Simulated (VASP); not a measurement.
# BaTiO3 (R3m) in VASP: electric field gradients with PBE

Aim: the electric field gradients of BaTiO3 with PBE.

Program: VASP 6.6.1. These are calculated values, not measurements. Logs are shortened: lines on timing, memory, paths and dates and some standing lists are left out, and cuts for length are marked.

## Step 1: The cell of the first run

It takes space group R3m (No. 160, trigonal). The conventional cell has a = 5.655 Å, b = 5.655 Å, c = 6.955 Å, α = 90.00°, β = 90.00°, γ = 120.00°. Ba (site symmetry 3m) has 12 O at 2.77 to 2.91 Å and 8 Ti at 3.40 to 3.56 Å within 3.6 Å. Ti (site symmetry 3m) has 6 O at 1.88 to 2.13 Å within 2.5 Å. Within 2.5 Å of O (site symmetry m) lie 2 Ti at 1.88 to 2.13 Å.

## Step 2: Electric field gradients, PBE

INCAR reads:

```
SYSTEM = BaTiO3
  PREC = Accurate
  ENCUT = 520
  EDIFF = 1E-8
  ISMEAR = -5
  SIGMA = 0.1
  LREAL = .False.
  LASPH = .True.
  NELM = 120
  ALGO = Normal
  ISIF = 2
  LWAVE = .False.
  LCHARG = .False.
  GGA = PE
  LEFG = .True.
  NBANDS = 28
  GGA_COMPAT = .False.
```

KPOINTS reads:

```
regular mesh
0
Gamma
  5 5 5
  0 0 0
```

POSCAR reads:

```
BaTiO3
1.0
    2.8273666084      1.6323808724      2.3183934932
   -2.8273666084      1.6323808724      2.3183934932
    0.0000000000     -3.2647617449      2.3183934932
Ba Ti O
1 1 3
Direct
   -0.0024129777     -0.0024129777     -0.0024129777
    0.4857229253      0.4857229253      0.4857229253
    0.5097979682      0.5097979682      0.0162941160
    0.0162941160      0.5097979682      0.5097979682
    0.5097979682      0.0162941160      0.5097979682
```

Potentials or basis: VASP PAW PBE potentials, release 64 (Ba_sv, Ti_sv, O).

The run is started by

```console
$ cat potpaw_PBE.64/Ba_sv/POTCAR potpaw_PBE.64/Ti_sv/POTCAR potpaw_PBE.64/O/POTCAR > POTCAR
$ mpirun -np 1 vasp_std > vasp.out
```

OUTCAR:

```text
SYSTEM = BaTiO3
   PREC = Accurate
   ENCUT = 520
   EDIFF = 1E-8
   ISMEAR = -5
   LREAL = .False.
   LASPH = .True.
   NELM = 120
   ISIF = 2
   GGA = PE

 ion  position               nearest neighbor table
   1  0.998  0.998  0.998-   3 2.77   4 2.77   5 2.77   4 2.83   5 2.83   5 2.83   4 2.83   3 2.83
                             3 2.83   3 2.91   4 2.91   5 2.91   2 3.40   2 3.44   2 3.44   2 3.44
   2  0.486  0.486  0.486-   4 1.88   5 1.88   3 1.88   5 2.13   4 2.13   3 2.13   1 3.40   1 3.44
                             1 3.44   1 3.44   1 3.49   1 3.49   1 3.49   1 3.56
   3  0.510  0.510  0.016-   2 1.88   2 2.13   1 2.77   1 2.83   1 2.83   1 2.91
   4  0.016  0.510  0.510-   2 1.88   2 2.13   1 2.77   1 2.83   1 2.83   1 2.91
   5  0.510  0.016  0.510-   2 1.88   2 2.13   1 2.77   1 2.83   1 2.83   1 2.91

  LATTYP: Found a trigonal (rhomboedric) cell.
 ALAT       =     4.0042000000
 COS(alpha) =     0.0028448828

  Lattice vectors:

 A1 = (   2.8273666084,   1.6323808724,   2.3183934932)
 A2 = (  -2.8273666084,   1.6323808724,   2.3183934932)
 A3 = (   0.0000000000,  -3.2647617449,   2.3183934932)

Analysis of symmetry for initial positions (statically):
=====================================================================
 Subroutine PRICEL returns:
 Original cell was already a primitive cell.

 Routine SETGRP: Setting up the symmetry group for a
 trigonal (rhombohedral) supercell.

 Subroutine GETGRP returns: Found  6 space group operations
 (whereof  6 operations were pure point group operations)
 out of a pool of 12 trial point group operations.

The static configuration has the point symmetry C_3v.

Analysis of symmetry for dynamics (positions and initial velocities):
=====================================================================
 Subroutine PRICEL returns:
 Original cell was already a primitive cell.

 Routine SETGRP: Setting up the symmetry group for a
 trigonal (rhombohedral) supercell.

 Subroutine GETGRP returns: Found  6 space group operations
 (whereof  6 operations were pure point group operations)
 out of a pool of 12 trial point group operations.

The dynamic configuration has the point symmetry C_3v.

 Subroutine INISYM returns: Found  6 space group operations
 (whereof  6 operations are pure point group operations),
 and found     1 'primitive' translations

----------------------------------------------------------------------------------------

                                     Primitive cell

  volume of cell :      64.2010

  direct lattice vectors                    reciprocal lattice vectors
     2.827366608  1.632380872  2.318393493     0.176843002  0.102100355  0.143777721
    -2.827366608  1.632380872  2.318393493    -0.176843002  0.102100355  0.143777721
     0.000000000 -3.264761745  2.318393493     0.000000000 -0.204200710  0.143777721

  length of vectors
     4.004200000  4.004200000  4.004200000     0.249739791  0.249739791  0.249739791

  position of ions in fractional coordinates (direct lattice)
     0.997587022  0.997587022  0.997587022
     0.485722925  0.485722925  0.485722925
     0.509797968  0.509797968  0.016294116
     0.016294116  0.509797968  0.509797968
     0.509797968  0.016294116  0.509797968

  ion indices of the primitive-cell ions
   primitive index   ion index
                 1           1
                 2           2
                 3           3
                 4           4
                 5           5

----------------------------------------------------------------------------------------

 KPOINTS: regular mesh

Automatic generation of k-mesh.
 Grid dimensions read from file:
 generate k-points for:    5    5    5

 Generating k-lattice:

[... 47 lines left out ...]
 SYSTEM =  BaTiO3
   PREC   = accura    normal or accurate (medium, high low for compatibility)
   ISTART =      0    job   : 0-new  1-cont  2-samecut
   ICHARG =      2    charge: 1-file 2-atom 10-const
   ISPIN  =      1    spin polarized calculation?
   LNONCOLLINEAR =      F non collinear calculations
   LSORBIT =      F    spin-orbit coupling
   LASPH  =      T    aspherical Exc in radial PAW
   ENCUT  =  520.0 eV  38.22 Ry    6.18 a.u.   7.45  7.45  7.45*2*pi/ulx,y,z
   NELM   =    120;   NELMIN=  2; NELMDL= -5     # of ELM steps
   EDIFF  = 0.1E-07   stopping-criterion for ELM
   LREAL  =      F    real-space projection
   EDIFFG = 0.1E-06   stopping-criterion for IOM
   NSW    =      0    number of steps for IOM
   IBRION =     -1    ionic relax: 0-MD 1-quasi-New 2-CG
   NFREE  =      0    steps in history (QN), initial steepest desc. (CG)
   ISIF   =      2    stress and relaxation
   ISYM   =      2    0-nonsym 1-usesym 2-fastsym
   POTIM  = 0.5000    time-step for ionic-motion
   TEBEG  =    0.0;   TEEND  =   0.0 temperature during run
   PSTRESS=    0.0 pullay stress
   NELECT =      40.0000    total number of electrons
   NUPDOWN=      -1.0000    fix difference up-down
   EMIN   =  10.00;   EMAX   =-10.00  energy-range for DOS
   EFERMI =   0.00;   METHOD = LEGACY
   ISMEAR =    -5;   SIGMA  =   0.10  broadening in eV -4-tet -1-fermi 0-gaus
   EFERMI_NEDOS =   21; number of points for ismear=-14 and -15
   IALGO  =     38    algorithm
   IMIX   =      4    mixing-type and parameters
     AMIX     =   0.40;   BMIX     =  1.00
     AMIX_MAG =   1.60;   BMIX_MAG =  1.00
  volume/ion in A,a.u.               =      12.84        86.65
  Fermi-wavevector in a.u.,A,eV,Ry     =   1.398237  2.642285 26.600301  1.955067
  Thomas-Fermi vector in A             =   2.521415
   LORBIT       =      0    0 simple, 1 ext, 2 COOP (PROOUT), +10 PAW based schemes
   GGA     = PE    functional components
   LHFCALC =     F    Hartree Fock is set to
   AEXX    =    0.0000 exact exchange contribution
   IVDW    =     0    specifies the selected vdW correction
   LEPSILON=     F    determine dielectric tensor
   LRPA    =     F    only Hartree local field effects (RPA)
 non-spin polarized calculation
 Fermi weights with tetrahedron method with Bloechl corrections
  energy-cutoff  :      520.00
  volume of cell :       64.20
 maximum number of plane-waves:      1753
 NGX is ok and might be reduce to    30

 number of electron      39.9999997 magnetization

 Free energy of the ion-electron system (eV)
  ---------------------------------------------------
  ext. energy  EPLUGINS =         0.00000000
  ---------------------------------------------------
  free energy    TOTEN  =       -39.99397780 eV

  energy without entropy =      -39.99397780  energy(sigma->0) =      -39.99397780

 E-fermi :   3.7687     XC(G=0): -11.2377

 val. band max:        3.6596287898   @ k =   0.4000   0.4000   0.4000
 cond. band min:       6.0929704881   @ k =   0.0000   0.0000   0.0000
 fundamental gap:      2.4333416983
 Fermi energy:         3.7686699864

 k-point     1 :       0.0000    0.0000    0.0000
  band No.  band energies     occupation
      1     -52.5617      2.00000
      2     -28.8115      2.00000
      3     -28.8115      2.00000
      4     -28.8098      2.00000
      5     -21.0282      2.00000
      6     -13.0624      2.00000
[... 578 lines left out ...]
     27      11.6289      0.00000
     28      11.7217      0.00000

------------------------ aborting loop because EDIFF is reached ----------------------------------------

  FORCE on cell =-STRESS in cart. coord.  units (eV):
  Direction    XX          YY          ZZ          XY          YZ          ZX
  --------------------------------------------------------------------------------------
  -------------------------------------------------------------------------------------
  Total        2.5636384      2.5636384      2.5176615      0.0000000     -0.0000000      0.0000000
  in kB       63.9772145     63.9772145     62.8298316      0.0000000     -0.0000000      0.0000000
  external PRESSURE =      63.5947536 kB  Pullay stress =       0.0000000 kB

 VOLUME and BASIS-vectors are now :
 -----------------------------------------------------------------------------
  energy-cutoff  :      520.00
  volume of cell :       64.20
      direct lattice vectors                 reciprocal lattice vectors
     2.827366608  1.632380872  2.318393493     0.176843002  0.102100355  0.143777721
    -2.827366608  1.632380872  2.318393493    -0.176843002  0.102100355  0.143777721
     0.000000000 -3.264761745  2.318393493     0.000000000 -0.204200710  0.143777721

 POSITION                                       TOTAL-FORCE (eV/Angst)
 -----------------------------------------------------------------------------------
      0.00000     -0.00000      6.93840         0.000000     -0.000000      0.033558
      0.00000     -0.00000      3.37829         0.000000     -0.000000      0.058779
      0.00000      1.61117      2.40160         0.000000      0.020366     -0.030779
     -1.39532     -0.80559      2.40160        -0.017637     -0.010183     -0.030779
      1.39532     -0.80559      2.40160         0.017637     -0.010183     -0.030779
 -----------------------------------------------------------------------------------
    total drift:                                0.000000      0.000000     -0.000293

  FREE ENERGIE OF THE ION-ELECTRON SYSTEM (eV)
  ---------------------------------------------------
  free  energy   TOTEN  =       -39.9939778025 eV

  energy  without entropy=      -39.9939778025  energy(sigma->0) =      -39.99397780

 Electric field gradients (V/A^2)
---------------------------------------------------------------------
 ion       V_xx      V_yy      V_zz      V_xy      V_xz      V_yz
---------------------------------------------------------------------
   1      -1.727    -1.727     3.453    -0.000    -0.000     0.000
   2      -5.237    -5.237    10.474    -0.000     0.000     0.000
   3     -10.816     8.984     1.832    -0.000     0.000   -15.309
   4       4.034    -5.866     1.832     8.574    13.258     7.654
   5       4.034    -5.866     1.832    -8.574   -13.258     7.654
---------------------------------------------------------------------

 Electric field gradients after diagonalization (V/A^2)
 (convention: |V_zz| > |V_xx| > |V_yy|)
----------------------------------------------------------------------
 ion       V_xx      V_yy      V_zz     asymmetry (V_yy - V_xx)/ V_zz
----------------------------------------------------------------------
   1      -1.727    -1.727     3.453       0.000
   2      -5.237    -5.237    10.474       0.000
   3     -10.816   -10.313    21.129       0.024
   4     -10.816   -10.313    21.129       0.024
   5     -10.816   -10.313    21.129       0.024
----------------------------------------------------------------------

           NMR quadrupolar parameters

 Cq : quadrupolar parameter    Cq=e*Q*V_zz/h
 eta: asymmetry parameters     (V_yy - V_xx)/ V_zz
 Q  : nuclear electric quadrupole moment in mb (millibarn)
----------------------------------------------------------------------
 ion       Cq(MHz)       eta       Q (mb)
----------------------------------------------------------------------
   1       0.008       0.000       1.000
   2       0.025       0.000       1.000
   3       0.051       0.024       1.000
   4       0.051       0.024       1.000
   5       0.051       0.024       1.000
----------------------------------------------------------------------
```

Run time: 46 s. Hardware: 1 thread of AMD EPYC 7R13 (Zen 3), shared host; peak memory 0.16 GiB.

What came out:

| Item | Value |
| --- | --- |
| Free energy | -39.9940 eV |
| Pressure | 6.4 GPa |
| Largest force | 0.059 eV/Å |
| Band gap on the k mesh | 2.43 eV (least direct gap 2.70 eV) |
| Largest electric field gradient by atom | Ba +3.5; Ti +10.5; O +21.1 V/Å² |

Forces on the atoms (eV/Å):
```
Ba   0.000  0.000  0.034
Ti   0.000  0.000  0.059
O    0.000  0.020 -0.031
O   -0.018 -0.010 -0.031
O    0.018 -0.010 -0.031
```

Stress tensor (GPa, compression positive):
```
6.40 0.00 0.00
0.00 6.40 0.00
0.00 0.00 6.28
```

Levels at points of the mesh, in eV from the valence-band top:
| k point | band 16 | band 17 | band 18 | band 19 | band 20 | band 21 | band 22 | band 23 | band 24 | band 25 |
| --- | --- | --- | --- | --- | --- | --- | --- | --- | --- | --- |
| (0.00, 0.00, 0.00) | -1.18 | -0.95 | -0.39 | -0.27 | -0.27 | 2.43 | 2.43 | 2.58 | 4.54 | 4.54 |

Electric field gradients, principal values (V/Å²):
| atom | least | middle | greatest (by size) |
| --- | --- | --- | --- |
| 1 Ba | -1.727 | -1.727 | 3.453 |
| 2 Ti | -5.237 | -5.237 | 10.474 |
| 3 O | -10.313 | -10.816 | 21.129 |
| 4 O | -10.313 | -10.816 | 21.129 |
| 5 O | -10.313 | -10.816 | 21.129 |

Caveat: the cell stands under pressure; without QUAD_EFG the Cq values of the log hold for a quadrupole moment of 1 mb, not for the nuclei; spin-orbit coupling is left out, which moves the levels of the heavy elements.
